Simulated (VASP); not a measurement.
Here is a VASP 6.6.1 calculation.

INCAR

```
PREC = Accurate ; ENCUT = 400
EDIFF = 1E-6 ; ISMEAR = 0
SIGMA = 0.04 ; LREAL = F
LASPH = T ; NELM = 120
ALGO = Normal ; ISIF = 2
LWAVE = F ; LCHARG = T
LDIPOL = T ; IDIPOL = 3
DIPOL = 0.5 0.5 0.373 ; GGA = CA
LELF = T ; LVHAR = T
LVACPOTAV = T ; NBANDS = 20
GGA_COMPAT = F ; NELMDL = -8
```

File KPOINTS:

```
regular mesh
0
Gamma
  12 12 1
```

POSCAR

```
MoS2
1.0
    3.1528440601      0.0000000000      0.0000000000
   -1.5764220301      2.7304430502      0.0000000000
    0.0000000000      0.0000000000     24.3200000000
S Mo
2 1
Direct
    0.6666666667      0.3333333333      0.3094373901
    0.6666666667      0.3333333333      0.4362320688
    0.3333333333      0.6666666667      0.3728375904
```

Potentials or basis: VASP PAW LDA potentials, release 64 (S, Mo_sv).

Launch:

```bash
$ cat potpaw_LDA.64/S/POTCAR potpaw_LDA.64/Mo_sv/POTCAR > POTCAR
$ mpirun -np 1 vasp_std > vasp.out
```

Question: What does it give for the band gap on the k mesh?

Answer: 1.71 eV (least direct gap 1.74 eV).

Question: Predict the largest force.

Answer: 0.007 eV/Å.

Forces in eV/Å, atoms in the order of the input:
```
S    0.000  0.000 -0.007
S    0.000  0.000  0.007
Mo   0.000  0.000  0.000
```

The LDA single point behind this (3 atoms in its input) took 93 s of wall time on one MPI rank of Intel Xeon 8481C. The host was shared with other jobs, which can slow a run.
